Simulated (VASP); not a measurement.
# BN (P6_3/mmc) in VASP: notebook

Runs on BN. Level: PBE+D3(BJ). Tasks: single point.

Program: VASP 6.6.1. These are calculated values, not measurements. Logs are shortened: lines on timing, memory, paths and dates and some standing lists are left out, and cuts for length are marked.

### Step 1. The cell of the first run

It takes space group P6_3/mmc (No. 194, hexagonal). The conventional cell has a = 2.492 Å, b = 2.492 Å, c = 5.821 Å, α = 90.00°, β = 90.00°, γ = 120.00°. B (site symmetry -6m2) has 3 N at 1.44 Å within 1.9 Å. Within 1.9 Å of N (site symmetry -6m2) lie 3 B at 1.44 Å.

### Step 2. Single point, PBE+D3(BJ)

INCAR

```
SYSTEM = BN
PREC     = Accurate       ! precision mode
ENCUT    = 600            ! plane-wave cutoff, eV
EDIFF    = 1E-6           ! SCF threshold, eV
ISMEAR   = 0              ! smearing method
SIGMA    = 0.02           ! smearing width, eV
LREAL    = .FALSE.        ! projectors in reciprocal space
LASPH    = .TRUE.         ! aspherical terms in the spheres
NELM     = 120            ! most SCF steps
ALGO     = Normal         ! electronic algorithm
ISIF     = 2              ! what is computed and relaxed
LWAVE    = .FALSE.        ! write WAVECAR
LCHARG   = .FALSE.        ! write CHGCAR
GGA      = PE             ! functional
IVDW     = 12             ! dispersion correction
NBANDS   = 16             ! bands
GGA_COMPAT= .FALSE.
```

KPOINTS

```
Automatic mesh
0
G
  18 18 6
  0 0 0
```

POSCAR

```
BN
1.0
    2.4915594878      0.0000000000      0.0000000000
   -1.2457797439      2.1577538115      0.0000000000
    0.0000000000      0.0000000000      5.8209366538
B N
2 2
Direct
    0.3333333333      0.6666666667      0.2500000000
    0.6666666667      0.3333333333      0.7500000000
    0.3333333333      0.6666666667      0.7500000000
    0.6666666667      0.3333333333      0.2500000000
```

Potentials or basis: VASP PAW PBE potentials, release 64 (B, N).

On the command line:

```bash
$ cat potpaw_PBE.64/B/POTCAR potpaw_PBE.64/N/POTCAR > POTCAR
$ mpirun -np 1 vasp_std > vasp.out
```

OUTCAR:

```text
SYSTEM = BN
   PREC = Accurate
   ENCUT = 600
   EDIFF = 1E-6
   ISMEAR = 0
   LREAL = .FALSE.
   LASPH = .TRUE.
   NELM = 120
   ISIF = 2
   GGA = PE
   IVDW = 12
 IVDW          = 12

 ion  position               nearest neighbor table
   1  0.333  0.667  0.250-   4 1.44   4 1.44   4 1.44
   2  0.667  0.333  0.750-   3 1.44   3 1.44   3 1.44
   3  0.333  0.667  0.750-   2 1.44   2 1.44   2 1.44
   4  0.667  0.333  0.250-   1 1.44   1 1.44   1 1.44

  LATTYP: Found a hexagonal cell.
 ALAT       =     2.4915594878
 C/A-ratio  =     2.3362623619

  Lattice vectors:

 A1 = (   2.4915594878,   0.0000000000,   0.0000000000)
 A2 = (  -1.2457797439,   2.1577538115,   0.0000000000)
 A3 = (   0.0000000000,   0.0000000000,   5.8209366538)

Analysis of symmetry for initial positions (statically):
=====================================================================
 Subroutine PRICEL returns:
 Original cell was already a primitive cell.

 Routine SETGRP: Setting up the symmetry group for a
 hexagonal supercell.

 Subroutine GETGRP returns: Found 24 space group operations
 (whereof 12 operations were pure point group operations)
 out of a pool of 24 trial point group operations.

The static configuration has the point symmetry D_3d.
 The point group associated with its full space group is D_6h.

Analysis of symmetry for dynamics (positions and initial velocities):
=====================================================================
 Subroutine PRICEL returns:
 Original cell was already a primitive cell.

 Routine SETGRP: Setting up the symmetry group for a
 hexagonal supercell.

 Subroutine GETGRP returns: Found 24 space group operations
 (whereof 12 operations were pure point group operations)
 out of a pool of 24 trial point group operations.

The dynamic configuration has the point symmetry D_3d.
 The point group associated with its full space group is D_6h.

 Subroutine INISYM returns: Found 24 space group operations
 (whereof 12 operations are pure point group operations),
 and found     1 'primitive' translations

----------------------------------------------------------------------------------------

                                     Primitive cell

  volume of cell :      31.2944

  direct lattice vectors                    reciprocal lattice vectors
     2.491559488  0.000000000  0.000000000     0.401355057  0.231722450  0.000000000
    -1.245779744  2.157753812  0.000000000     0.000000000  0.463444900  0.000000000
     0.000000000  0.000000000  5.820936654     0.000000000  0.000000000  0.171793658

  length of vectors
     2.491559488  2.491559488  5.820936654     0.463444900  0.463444900  0.171793658

  position of ions in fractional coordinates (direct lattice)
     0.333333333  0.666666667  0.250000000
     0.666666667  0.333333333  0.750000000
     0.333333333  0.666666667  0.750000000
     0.666666667  0.333333333  0.250000000

  ion indices of the primitive-cell ions
   primitive index   ion index
                 1           1
                 2           2
                 3           3
                 4           4

----------------------------------------------------------------------------------------

 KPOINTS: Automatic mesh

Automatic generation of k-mesh.
 Grid dimensions read from file:
 generate k-points for:   18   18    6

 Generating k-lattice:

  Cartesian coordinates                     Fractional coordinates (reciprocal lattice)
     0.022297503  0.012873469  0.000000000     0.055555556 -0.000000000  0.000000000
     0.000000000  0.025746939  0.000000000     0.000000000  0.055555556  0.000000000
     0.000000000  0.000000000  0.028632276     0.000000000  0.000000000  0.166666667

  Length of vectors
     0.025746939  0.025746939  0.028632276

  Shift w.r.t. Gamma in fractional coordinates (k-lattice)
     0.000000000  0.000000000  0.000000000

 Subroutine IBZKPT returns following result:
 ===========================================

 Found    148 irreducible k-points:

 Following reciprocal coordinates:
            Coordinates               Weight
  0.000000  0.000000  0.000000      1.000000
  0.055556 -0.000000  0.000000      6.000000
  0.111111 -0.000000  0.000000      6.000000
  0.166667 -0.000000  0.000000      6.000000
  0.222222  0.000000  0.000000      6.000000
  0.277778  0.000000  0.000000      6.000000
[... 16 lines left out ...]
  0.333333  0.111111  0.000000     12.000000
  0.388889  0.111111  0.000000     12.000000
 [... further k-points ...]
   k-points           NKPTS =    148   k-points in BZ     NKDIM =    148   number of bands    NBANDS=     16
   number of dos      NEDOS =    301   number of ions     NIONS =      4
   total plane-waves  NPLWV =  19200
   dimension x,y,z NGX =    20 NGY =   20 NGZ =   48
   dimension x,y,z NGXF=    40 NGYF=   40 NGZF=   96
   ions per type =               2   2
   NGX,Y,Z   is equivalent  to a cutoff of  13.34, 13.34, 13.71 a.u.
   NGXF,Y,Z  is equivalent  to a cutoff of  26.69, 26.69, 27.42 a.u.
 SYSTEM =  BN
   PREC   = accura    normal or accurate (medium, high low for compatibility)
   ISTART =      0    job   : 0-new  1-cont  2-samecut
   ICHARG =      2    charge: 1-file 2-atom 10-const
   ISPIN  =      1    spin polarized calculation?
   LNONCOLLINEAR =      F non collinear calculations
   LSORBIT =      F    spin-orbit coupling
   LASPH  =      T    aspherical Exc in radial PAW
   ENCUT  =  600.0 eV  44.10 Ry    6.64 a.u.   4.98  4.98 11.63*2*pi/ulx,y,z
   NELM   =    120;   NELMIN=  2; NELMDL= -5     # of ELM steps
   EDIFF  = 0.1E-05   stopping-criterion for ELM
   LREAL  =      F    real-space projection
   EDIFFG = 0.1E-04   stopping-criterion for IOM
   NSW    =      0    number of steps for IOM
   IBRION =     -1    ionic relax: 0-MD 1-quasi-New 2-CG
   NFREE  =      0    steps in history (QN), initial steepest desc. (CG)
   ISIF   =      2    stress and relaxation
   ISYM   =      2    0-nonsym 1-usesym 2-fastsym
   POTIM  = 0.5000    time-step for ionic-motion
   TEBEG  =    0.0;   TEEND  =   0.0 temperature during run
   PSTRESS=    0.0 pullay stress
   NELECT =      16.0000    total number of electrons
   NUPDOWN=      -1.0000    fix difference up-down
   EMIN   =  10.00;   EMAX   =-10.00  energy-range for DOS
   EFERMI =   0.00;   METHOD = LEGACY
   ISMEAR =     0;   SIGMA  =   0.02  broadening in eV -4-tet -1-fermi 0-gaus
   EFERMI_NEDOS =   21; number of points for ismear=-14 and -15
   IALGO  =     38    algorithm
   IMIX   =      4    mixing-type and parameters
     AMIX     =   0.40;   BMIX     =  1.00
     AMIX_MAG =   1.60;   BMIX_MAG =  1.00
  volume/ion in A,a.u.               =       7.82        52.80
  Fermi-wavevector in a.u.,A,eV,Ry     =   1.309060  2.473764 23.315454  1.713638
  Thomas-Fermi vector in A             =   2.439684
   LORBIT       =      0    0 simple, 1 ext, 2 COOP (PROOUT), +10 PAW based schemes
   GGA     = PE    functional components
   LHFCALC =     F    Hartree Fock is set to
   AEXX    =    0.0000 exact exchange contribution
   IVDW    =    12    specifies the selected vdW correction
   LEPSILON=     F    determine dielectric tensor
   LRPA    =     F    only Hartree local field effects (RPA)
 non-spin polarized calculation
 Gauss-broadening in eV      SIGMA  =   0.02
  energy-cutoff  :      600.00
  volume of cell :       31.29
 maximum number of plane-waves:      1071
 NGX is ok and might be reduce to    20

 number of electron      15.9999997 magnetization

 Free energy of the ion-electron system (eV)
  ---------------------------------------------------
  ext. energy  EPLUGINS =         0.00000000
  ---------------------------------------------------
  free energy    TOTEN  =       -34.96877474 eV

  energy without entropy =      -34.96877474  energy(sigma->0) =      -34.96877474

 E-fermi :   3.7899     XC(G=0): -10.9711

 val. band max:        3.6372475306   @ k =   0.2778   0.2778   0.0000
 cond. band min:       7.6702563445   @ k =   0.5000   0.0000   0.1667
 fundamental gap:      4.0330088140
 Fermi energy:         3.7898809532

 k-point     1 :       0.0000    0.0000    0.0000
  band No.  band energies     occupation
      1     -14.6297      2.00000
      2     -13.8860      2.00000
      3      -3.5054      2.00000
      4       0.3176      2.00000
      5       2.1453      2.00000
      6       2.1453      2.00000
[... 8 lines left out ...]
     15      16.4228      0.00000
     16      16.6746      0.00000

 k-point     2 :       0.0556   -0.0000    0.0000
  band No.  band energies     occupation
      1     -14.5672      2.00000
      2     -13.8280      2.00000
      3      -3.4206      2.00000
      4       0.3893      2.00000
      5       1.8857      2.00000
      6       2.0145      2.00000
[... 8 lines left out ...]
     15      16.4146      0.00000
     16      16.6315      0.00000

 k-point     3 :       0.1111   -0.0000    0.0000
  band No.  band energies     occupation
      1     -14.3810      2.00000
      2     -13.6554      2.00000
      3      -3.1671      2.00000
      4       0.6020      2.00000
      5       1.1681      2.00000
      6       1.3096      2.00000
[... 8 lines left out ...]
     15      16.4189      0.00000
     16      17.1895      0.00000

 k-point     4 :       0.1667   -0.0000    0.0000
  band No.  band energies     occupation
      1     -14.0754      2.00000
      2     -13.3731      2.00000
      3      -2.7489      2.00000
      4       0.1321      2.00000
      5       0.3000      2.00000
      6       0.9481      2.00000
[... 8 lines left out ...]
     15      17.5993      0.00000
     16      17.9539      0.00000
[... 324 lines left out ...]
 k-point    22 :       0.2778    0.1111    0.0000
  band No.  band energies     occupation
      1     -12.4061      2.00000
      2     -11.8721      2.00000
      3      -3.4812      2.00000
      4      -3.2586      2.00000
      5      -0.8091      2.00000
      6      -0.6092      2.00000
[... 8 lines left out ...]
     15      18.7622      0.00000
     16      21.2242      0.00000

 k-point    23 :       0.3333    0.1111    0.0000
  band No.  band energies     occupation
      1     -11.8217      2.00000
      2     -11.3890      2.00000
      3      -4.4530      2.00000
      4      -4.2196      2.00000
      5      -1.1464      2.00000
      6      -0.9338      2.00000
[... 8 lines left out ...]
     15      19.0334      0.00000
     16      22.5793      0.00000

 k-point    24 :       0.3889    0.1111    0.0000
  band No.  band energies     occupation
      1     -11.3256      2.00000
      2     -11.0353      2.00000
      3      -5.1368      2.00000
      4      -4.9314      2.00000
      5      -1.3521      2.00000
      6      -1.1324      2.00000
[... 8 lines left out ...]
     15      18.7899      0.00000
     16      23.7639      0.00000

 [... further k-points ...]

------------------------ aborting loop because EDIFF is reached ----------------------------------------

 Edisp (eV)   -0.66610

 E8    (eV) :    -0.1976

  FORCE on cell =-STRESS in cart. coord.  units (eV):
  Direction    XX          YY          ZZ          XY          YZ          ZX
  --------------------------------------------------------------------------------------
  -------------------------------------------------------------------------------------
  Total       1.46199     1.46199     1.40980    -0.00000     0.00000     0.00000
  in kB      74.84976    74.84976    72.17734    -0.00000     0.00000     0.00000
  external pressure =       73.96 kB  Pullay stress =        0.00 kB

 VOLUME and BASIS-vectors are now :
 -----------------------------------------------------------------------------
  energy-cutoff  :      600.00
  volume of cell :       31.29
      direct lattice vectors                 reciprocal lattice vectors
     2.491559488  0.000000000  0.000000000     0.401355057  0.231722450  0.000000000
    -1.245779744  2.157753812  0.000000000     0.000000000  0.463444900  0.000000000
     0.000000000  0.000000000  5.820936654     0.000000000  0.000000000  0.171793658

 POSITION                                       TOTAL-FORCE (eV/Angst)
 -----------------------------------------------------------------------------------
     -0.00000      1.43850      1.45523         0.000000     -0.000000      0.000000
      1.24578      0.71925      4.36570        -0.000000      0.000000      0.000000
     -0.00000      1.43850      4.36570         0.000000     -0.000000      0.000000
      1.24578      0.71925      1.45523        -0.000000      0.000000      0.000000
 -----------------------------------------------------------------------------------
    total drift:                               -0.000000      0.000000      0.000000

  FREE ENERGIE OF THE ION-ELECTRON SYSTEM (eV)
  ---------------------------------------------------
  free  energy   TOTEN  =       -35.6348772243 eV

  energy  without entropy=      -35.6348772243  energy(sigma->0) =      -35.63487722
```

Wall time 55 s (1 thread of Intel Xeon (Emerald Rapids), shared host); peak memory 0.21 GiB.

What came out:

- Free energy: -35.6349 eV
- Pressure: 7.4 GPa
- Band gap on the k mesh: 4.03 eV (least direct gap 4.34 eV)
- Dispersion energy per atom: -0.167 eV

Levels at points of the mesh, in eV from the valence-band top:
| k point | band 4 | band 5 | band 6 | band 7 | band 8 | band 9 | band 10 | band 11 | band 12 | band 13 |
| --- | --- | --- | --- | --- | --- | --- | --- | --- | --- | --- |
| (0.00, 0.00, 0.00) | -3.32 | -1.49 | -1.49 | -1.37 | -1.37 | 6.23 | 11.41 | 11.41 | 11.74 | 11.74 |
| (0.50, 0.00, 0.00) | -8.99 | -4.37 | -4.17 | -2.16 | -0.29 | 4.05 | 6.32 | 9.75 | 9.76 | 13.43 |
| (0.00, 0.00, 0.50) | -5.49 | -1.43 | -1.43 | -1.43 | -1.43 | 9.30 | 9.30 | 11.57 | 11.57 | 11.57 |
| (0.50, 0.00, 0.50) | -9.11 | -4.28 | -4.28 | -1.10 | -1.10 | 4.60 | 4.60 | 10.02 | 10.02 | 14.41 |

Caveat: the cell stands under pressure. A k mesh can miss the band edges.

(Part 1 of 2 ends here.)
